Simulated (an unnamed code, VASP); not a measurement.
# One calculation of CaPtC4N4, two programs

```
CELL_PARAMETERS angstrom
6.10086 0.00000 0.00000
0.00000 6.10086 0.00000
0.00000 0.00000 6.10086
ATOMIC_POSITIONS crystal
Ca 0.00000 0.00000 0.00000
Pt 0.50000 0.50000 0.50000
C 0.19930 0.19930 0.19930
C 0.19930 0.80070 0.80070
C 0.80070 0.19930 0.80070
C 0.80070 0.80070 0.19930
N 0.31002 0.31002 0.31002
N 0.31002 0.68998 0.68998
N 0.68998 0.31002 0.68998
N 0.68998 0.68998 0.31002
```

Alike in both runs: task single point; functional PBE; k mesh 4 × 4 × 4; occupations gaussian, width 0.1 eV; collinear spin.

|  | VASP | unnamed code |
| --- | --- | --- |
| version | VASP 6.6.1 | unnamed code |
| potentials or method | VASP PAW PBE potentials, release 64 (Ca_sv, Pt_sv_GW, C, N) | scalar-relativistic, plane waves, PAW |
| plane-wave cutoff (eV) | 700 | 420 |
| valence electrons in the cell | 64 | 64 |

```tsv
	VASP	unnamed code	unnamed code less VASP
gap on the k mesh at the Fermi level (eV)	none	none	-
pressure (GPa)	10.5	10.2	-0.27
rms of the force components (eV/Å)	1.191	1.296	+0.1045
net moment per atom (μB)	0.20	0.20	0.000
size of the moment on the site where the two differ most (μB)	1.15	0.85	-0.296
```

Site moments also hang on the region over which each program counts them. Atom by atom the forces differ by 0.166 eV/Å (rms over components). A gap of «none» marks a metal or a gap that the smearing closes.

Spin-orbit coupling is off throughout. Noted on VASP's run: the standard files for N, O and F lose accuracy on very short bonds.

Cost of the runs:

|  | VASP | unnamed code |
| --- | --- | --- |
| wall time | not given | 27 s |
| run on | 1 core | 1 thread |
| processor | Intel Xeon Platinum 8259CL (Skylake/Cascade Lake) | Intel Xeon Platinum 8259CL (Skylake/Cascade Lake) |
| launch command | `mpirun -np 1 vasp_std > vasp.out` | `dft run input.yaml --threads 1 --pin off --max-ram 2560MiB --backend cpu --events-out ev --progress --plain --runs-dir out` |

Each time is that of a single run on a host shared with other jobs, which can slow it. A time includes anything else that the run computed. The unnamed code was a development build.
